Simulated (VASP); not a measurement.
# Sn2Te3O (R-3m) in VASP: notebook

Runs on Sn2Te3O. Level: PBE. Tasks: relaxation of cell and atoms, single point.

Program: VASP 6.6.1. These are calculated values, not measurements. Logs are shortened: lines on timing, memory, paths and dates and some standing lists are left out, and cuts for length are marked.

**1. The cell of the first run**

Symmetry: R-3m, No. 166, trigonal system. The conventional cell has a = 6.135 Å, b = 6.135 Å, c = 15.609 Å, α = 90.00°, β = 90.00°, γ = 120.00°. Within 4.7 Å of Sn (site symmetry 3m) lie 3 O at 3.60 Å and 9 Te at 3.63 to 3.71 Å and 4 Sn at 3.78 to 3.89 Å. Within 4.0 Å of Te (site symmetry 2/m) lie 4 Te at 3.07 Å and 2 O at 3.15 Å and 6 Sn at 3.63 to 3.71 Å. O (site symmetry -3m) has 6 Te at 3.15 Å and 6 Sn at 3.60 Å within 4.1 Å.

The cell was generated, and may not be a known phase.

**2. Relaxation of cell and atoms, PBE**

Input file INCAR:

```
SYSTEM = Sn2Te3O
PREC = Accurate
ENCUT = 600
EDIFF = 1E-7
ISMEAR = 0
SIGMA = 0.1
LREAL = .FALSE.
LASPH = .TRUE.
NELM = 120
ALGO = Normal
ISIF = 3
LWAVE = .FALSE.
LCHARG = .FALSE.
GGA = PE
IBRION = 2
NSW = 100
EDIFFG = -0.01
GGA_COMPAT = .FALSE.
NELMIN = 4
```

Input file KPOINTS:

```
regular mesh
0
G
  6 6 6
  0 0 0
```

Input file POSCAR:

```
Sn2Te3O
1.0
    3.0675672200      1.7710607600      5.2029042300
   -3.0675672200      1.7710607600      5.2029042300
    0.0000000000     -3.5421215200      5.2029042300
Sn Te O
2 3 1
Direct
    0.1246170000      0.1246170000      0.1246170000
    0.8753830000      0.8753830000      0.8753830000
    0.0000000000      0.5000000000      0.5000000000
    0.5000000000      0.0000000000      0.5000000000
    0.5000000000      0.5000000000      0.0000000000
    0.5000000000      0.5000000000      0.5000000000
```

Potentials or basis: VASP PAW PBE potentials, release 64 (Sn_d, Te, O).

The run is started by

```console
$ cat potpaw_PBE.64/Sn_d/POTCAR potpaw_PBE.64/Te/POTCAR potpaw_PBE.64/O/POTCAR > POTCAR
$ mpirun -np 1 vasp_std > vasp.out
```

OUTCAR:

```text
SYSTEM = Sn2Te3O
   PREC = Accurate
   ENCUT = 600
   EDIFF = 1E-7
   ISMEAR = 0
   LREAL = .FALSE.
   LASPH = .TRUE.
   NELM = 120
   ISIF = 3
   GGA = PE
   IBRION = 2
   NSW = 100
   EDIFFG = -0.01
   NELMIN = 4

 ion  position               nearest neighbor table
   1  0.125  0.125  0.125-   3 3.63   4 3.63   3 3.63   4 3.63   5 3.63   5 3.63   5 3.71   4 3.71
                             3 3.71
   2  0.875  0.875  0.875-   4 3.63   3 3.63   3 3.63   4 3.63   5 3.63   5 3.63   5 3.71   4 3.71
                             3 3.71
   3  0.000  0.500  0.500-   5 3.07   5 3.07   4 3.07   4 3.07   2 3.63   1 3.63   2 3.63   1 3.63
                             1 3.71   2 3.71
   4  0.500  0.000  0.500-   5 3.07   5 3.07   3 3.07   3 3.07   1 3.63   2 3.63   2 3.63   1 3.63
                             1 3.71   2 3.71
   5  0.500  0.500  0.000-   3 3.07   4 3.07   4 3.07   3 3.07   2 3.63   1 3.63   2 3.63   1 3.63
                             1 3.71   2 3.71
   6  0.500  0.500  0.500-

  LATTYP: Found a trigonal (rhomboedric) cell.
 ALAT       =     6.2941907575
 COS(alpha) =     0.5249510415

  Lattice vectors:

 A1 = (   3.0675672200,   1.7710607600,   5.2029042300)
 A2 = (  -3.0675672200,   1.7710607600,   5.2029042300)
 A3 = (   0.0000000000,  -3.5421215200,   5.2029042300)

Analysis of symmetry for initial positions (statically):
=====================================================================
 Subroutine PRICEL returns:
 Original cell was already a primitive cell.

 Routine SETGRP: Setting up the symmetry group for a
 trigonal (rhombohedral) supercell.

 Subroutine GETGRP returns: Found 12 space group operations
 (whereof 12 operations were pure point group operations)
 out of a pool of 12 trial point group operations.

The static configuration has the point symmetry D_3d.

Analysis of symmetry for dynamics (positions and initial velocities):
=====================================================================
 Subroutine PRICEL returns:
 Original cell was already a primitive cell.

 Routine SETGRP: Setting up the symmetry group for a
 trigonal (rhombohedral) supercell.

 Subroutine GETGRP returns: Found 12 space group operations
 (whereof 12 operations were pure point group operations)
 out of a pool of 12 trial point group operations.

The dynamic configuration has the point symmetry D_3d.

 Subroutine INISYM returns: Found 12 space group operations
 (whereof 12 operations are pure point group operations),
 and found     1 'primitive' translations

----------------------------------------------------------------------------------------

                                     Primitive cell

[... 96 lines left out ...]
   ENCUT  =  600.0 eV  44.10 Ry    6.64 a.u.  12.57 12.57 12.57*2*pi/ulx,y,z
   NELM   =    120;   NELMIN=  4; NELMDL= -5     # of ELM steps
   EDIFF  = 0.1E-06   stopping-criterion for ELM
   LREAL  =      F    real-space projection
   EDIFFG = -.1E-01   stopping-criterion for IOM
   NSW    =    100    number of steps for IOM
   IBRION =      2    ionic relax: 0-MD 1-quasi-New 2-CG
   NFREE  =      1    steps in history (QN), initial steepest desc. (CG)
   ISIF   =      3    stress and relaxation
   ISYM   =      2    0-nonsym 1-usesym 2-fastsym
   POTIM  = 0.5000    time-step for ionic-motion
   TEBEG  =    0.0;   TEEND  =   0.0 temperature during run
   PSTRESS=    0.0 pullay stress
   NELECT =      52.0000    total number of electrons
   NUPDOWN=      -1.0000    fix difference up-down
   EMIN   =  10.00;   EMAX   =-10.00  energy-range for DOS
   EFERMI =   0.00;   METHOD = LEGACY
   ISMEAR =     0;   SIGMA  =   0.10  broadening in eV -4-tet -1-fermi 0-gaus
   EFERMI_NEDOS =   21; number of points for ismear=-14 and -15
   IALGO  =     38    algorithm
   IMIX   =      4    mixing-type and parameters
     AMIX     =   0.40;   BMIX     =  1.00
     AMIX_MAG =   1.60;   BMIX_MAG =  1.00
  volume/ion in A,a.u.               =      28.27       190.75
  Fermi-wavevector in a.u.,A,eV,Ry     =   1.103912  2.086091 16.580351  1.218621
  Thomas-Fermi vector in A             =   2.240377
   LORBIT       =      0    0 simple, 1 ext, 2 COOP (PROOUT), +10 PAW based schemes
   GGA     = PE    functional components
   LHFCALC =     F    Hartree Fock is set to
   AEXX    =    0.0000 exact exchange contribution
   IVDW    =     0    specifies the selected vdW correction
   LEPSILON=     F    determine dielectric tensor
   LRPA    =     F    only Hartree local field effects (RPA)
 conjugate gradient relaxation of ions
 non-spin polarized calculation
 Gauss-broadening in eV      SIGMA  =   0.10
  energy-cutoff  :      600.00
  volume of cell :      169.60
 maximum number of plane-waves:      5715
   NGX = 25   NGY = 25   NGZ = 25

--------------------------------------- Ionic step        1  -------------------------------------------

 number of electron      52.0000007 magnetization

 Free energy of the ion-electron system (eV)
  ---------------------------------------------------
  ext. energy  EPLUGINS =         0.00000000
  ---------------------------------------------------
  free energy    TOTEN  =       -19.11194442 eV

  energy without entropy =      -19.07679189  energy(sigma->0) =      -19.09436816

------------------------ aborting loop because EDIFF is reached ----------------------------------------

  FORCE on cell =-STRESS in cart. coord.  units (eV):
  Direction    XX          YY          ZZ          XY          YZ          ZX
  --------------------------------------------------------------------------------------
  -------------------------------------------------------------------------------------
  Total       -0.7625948     -0.7625948     -7.5858230      0.0000000      0.0000000      0.0000000
  in kB       -7.2041014     -7.2041014    -71.6619553      0.0000000      0.0000000      0.0000000
  external PRESSURE =     -28.6900527 kB  Pullay stress =       0.0000000 kB
[... 1752 lines left out ...]
     30       9.0375      0.00000
     31       9.8011      0.00000

 [... further k-points ...]

[... ionic steps 4 to 17 ...]

--------------------------------------- Ionic step       18  -------------------------------------------

 number of electron      51.9999998 magnetization

------------------------ aborting loop because EDIFF is reached ----------------------------------------
[... 75 lines left out ...]
--------------------------------------- Ionic step       20  -------------------------------------------

 number of electron      51.9999996 magnetization

 Free energy of the ion-electron system (eV)
  ---------------------------------------------------
  ext. energy  EPLUGINS =         0.00000000
  ---------------------------------------------------
  free energy    TOTEN  =       -21.10917980 eV

  energy without entropy =      -21.10043772  energy(sigma->0) =      -21.10480876

 E-fermi :   7.0528     XC(G=0):  -9.8952

 val. band max:        7.0300196819   @ k =   0.1667   0.1667   0.0000
 cond. band min:       7.0862676357   @ k =   0.1667   0.1667   0.1667
 fundamental gap:      0.0562479538
 Fermi energy:         7.0528201425
[... 849 lines left out ...]
  FREE ENERGIE OF THE ION-ELECTRON SYSTEM (eV)
  ---------------------------------------------------
  free  energy   TOTEN  =       -21.1091798034 eV

  energy  without entropy=      -21.1004377170  energy(sigma->0) =      -21.10480876

 reached required accuracy - stopping structural energy minimisation
```

Run time: 36 min. Hardware: 1 thread of Intel Xeon 6975P-C (Granite Rapids), shared host; peak memory 0.54 GiB.

What came out:

```
Free energy                           : -21.1092 eV
Relaxed volume                        : 26.17 Å³/atom
Relaxed cell                          : a = 5.478 Å, b = 5.478 Å, c = 5.478 Å, α = 79.53°, β = 79.53°, γ = 79.53°
Space group after relaxing (to 0.1 Å) : R-3m (No. 166)
Energy gained by relaxing             : 332.9 meV/atom
Ionic steps                           : 20
Pressure after relaxing               : 0.0 GPa
Largest force after relaxing          : 0.008 eV/Å
Band gap on the k mesh                : zero (bands 26 and 27 overlap by 0.82 eV)
```

Forces in eV/Å, atoms in the order of the input:
```
Sn   0.000  0.000 -0.008
Sn   0.000  0.000  0.008
Te   0.000  0.000  0.000
Te   0.000  0.000  0.000
Te   0.000  0.000  0.000
O    0.000  0.000  0.000
```

Step by step:
| step | energy change (eV) | largest force (eV/Å) | pressure (GPa) | volume (Å³) |
| --- | --- | --- | --- | --- |
| 1 | 0.0000 | 0.1863 | -2.87 | 169.60 |
| 2 | -0.4351 | 0.2087 | -0.79 | 157.31 |
| 3 | -0.7174 | 0.1069 | 2.68 | 145.42 |
| 4 | -0.1916 | 0.5730 | 17.93 | 122.39 |
| 5 | -0.7561 | 0.0550 | 4.21 | 141.71 |
| 6 | -1.0035 | 0.0502 | 4.27 | 140.78 |
| 7 | -1.5043 | 0.1881 | 6.74 | 136.75 |
| 8 | -1.4546 | 0.0812 | 9.18 | 134.53 |
| 9 | -1.7819 | 0.3056 | 5.24 | 142.73 |
| 10 | -1.8983 | 0.7863 | 2.06 | 151.62 |
| 11 | -1.9657 | 0.4262 | 1.10 | 153.54 |
| 12 | -1.9931 | 0.0555 | -0.16 | 156.55 |
| 13 | -1.9941 | 0.0981 | 0.01 | 156.11 |
| 14 | -1.9941 | 0.1072 | 0.04 | 156.02 |
| 15 | -1.9949 | 0.0868 | 0.07 | 156.06 |
| 16 | -1.9964 | 0.0309 | 0.14 | 156.18 |
| 17 | -1.9960 | 0.0817 | 0.31 | 156.40 |
| 18 | -1.9968 | 0.0150 | 0.21 | 156.27 |
| 19 | -1.9972 | 0.0064 | -0.05 | 157.18 |
| 20 | -1.9972 | 0.0078 | -0.01 | 157.03 |

Final structure:
```xyz
6
Lattice="3.5038 2.0229 3.6925 -3.5038 2.0229 3.6925 0.0000 -4.0458 3.6925" Properties=species:S:1:pos:R:3 pbc="T T T"
Sn    0.0000    0.0000    1.4808
Sn    0.0000    0.0000    9.5967
Te   -1.7519   -1.0115    3.6925
Te    1.7519   -1.0115    3.6925
Te    0.0000    2.0229    3.6925
O     0.0000    0.0000    5.5388
```

Caveat: spin-orbit coupling is left out, which moves the levels of the heavy elements.

**3. Single point, PBE**

Input file INCAR:

```
  ALGO = Normal
  EDIFF = 1E-6
  ENCUT = 600
  GGA = PE
  GGA_COMPAT = False
  ISIF = 2
  ISMEAR = 0
  LASPH = True
  LCHARG = False
  LREAL = False
  LWAVE = False
  NBANDS = 35
  NELM = 120
  PREC = Accurate
  SIGMA = 0.1
```

Input file KPOINTS:

```
k-points
0
Gamma
  3 3 3
```

POSCAR is that of step 2.

Potentials or basis: VASP PAW PBE potentials, release 64 (Sn_d, Te, O).

The run is started by

```console
$ cat potpaw_PBE.64/Sn_d/POTCAR potpaw_PBE.64/Te/POTCAR potpaw_PBE.64/O/POTCAR > POTCAR
$ mpirun -np 1 vasp_std > vasp.out
```

Run time: 1.8 min. Hardware: 1 thread of Oxide Virtual Turin-like, shared host; peak memory 0.32 GiB.

It converged, with:

- Free energy: -18.8084 eV
- Pressure: -2.2 GPa
- Largest force: 0.084 eV/Å
- Band gap on the k mesh: zero (bands 26 and 27 overlap by 0.57 eV)

Forces in eV/Å, atoms in the order of the input:
```
Sn   0.000  0.000  0.084
Sn   0.000  0.000 -0.084
Te   0.000  0.000  0.000
Te   0.000  0.000  0.000
Te   0.000  0.000  0.000
O    0.000  0.000  0.000
```

Stress tensor (GPa, compression positive):
```
 1.09  0.00  0.00
 0.00  1.09  0.00
 0.00  0.00 -8.64
```

Levels at points of the mesh, in eV from the Fermi level:
```csv
k point,band 22,band 23,band 24,band 25,band 26,band 27,band 28,band 29,band 30,band 31
"(0.00, 0.00, 0.00)",-2.22,-1.35,-0.84,-0.84,-0.13,0.40,0.40,2.17,2.48,2.48
```

Caveat: the k points lie up to 0.42 Å⁻¹ apart, too coarse for converged energies and pressures of a metal; semilocal functionals underestimate gaps, and a narrow one can read as zero; spin-orbit coupling is left out, which moves the levels of the heavy elements.

(Continued in part 2 of 3.)

The gap in the log of VASP goes by the Fermi energy; the results here count the filled bands.